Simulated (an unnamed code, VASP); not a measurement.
# One calculation of BN, two programs

File INCAR:

```
  ALGO = Normal
  EDIFF = 1E-6
  ENCUT = 520
  GGA = CA
  ISIF = 2
  ISMEAR = 0
  LASPH = T
  LCHARG = T
  LELF = T
  LREAL = F
  LVHAR = T
  LWAVE = F
  NBANDS = 16
  NELM = 60
  PREC = Accurate
  SIGMA = 0.05
```

The input KPOINTS:

```
k-points
0
Gamma
  12 12 4
```

The input POSCAR:

```
BN
1.0
    2.3896093862      0.0000000000      0.0000000000
   -1.1948046931      2.0694624336      0.0000000000
    0.0000000000      0.0000000000      6.7054828986
B N
2 2
Direct
    0.3333333333      0.6666666667      0.2500000000
    0.6666666667      0.3333333333      0.7500000000
    0.3333333333      0.6666666667      0.7500000000
    0.6666666667      0.3333333333      0.2500000000
```

Input for the unnamed code:

```yaml
crystal:
  lattice:
    - [2.3896093862, 0.0, 0.0]
    - [-1.1948046931, 2.0694624336, 0.0]
    - [0.0, 0.0, 6.7054828986]
  atoms:
    - { symbol: B, position: [0.3333333333, 0.6666666667, 0.25] }
    - { symbol: B, position: [0.6666666667, 0.3333333333, 0.75] }
    - { symbol: "N", position: [0.3333333333, 0.6666666667, 0.75] }
    - { symbol: "N", position: [0.6666666667, 0.3333333333, 0.25] }
basis:
  ecutwfc: 520.0
kpoints:
  mp_grid: { grid: [12, 12, 4] }
hamiltonian:
  xc: lda
  pseudopotentials: { kind: paw, paw: { folder: soft_1 } }
scf:
  occupations: { method: gaussian, width: 0.05 }
output:
  forces: true
  stress: true
  eigenvalues: true
```

Alike in both runs: task single point; functional LDA; k mesh 12 × 12 × 4; occupations gaussian, width 0.05 eV; no spin polarisation.

```csv
,VASP,unnamed code
version,VASP 6.6.1,unnamed code
potentials or method,"VASP PAW LDA potentials, release 64 (B, N), cutoff 520 eV","scalar-relativistic, plane waves, PAW"
valence electrons in the cell,16,16
```

The unnamed code gave:

- gap on the k mesh at the Fermi level (eV): 4.31
- least direct gap on the mesh (eV): 4.84

What did VASP give for the same quantities?

gap on the k mesh at the Fermi level (eV): 4.29; least direct gap on the mesh (eV): 4.84.

LDA's correlation is that of Perdew and Zunger in VASP and of Perdew and Wang (1992) in the unnamed code.

Run times:

- unnamed code: 1.2 s of wall time on 1 thread of an Intel Xeon 6975P-C (Granite Rapids), started by `dft run input.yaml --threads 1 --pin off --max-ram 2048MiB --backend cpu --events-out ev --progress --plain --runs-dir out`.

Each time is that of a single run on a shared host, so it is rough. A time includes anything else that the run computed. The unnamed code was a development build. These times show the scale of the cost.
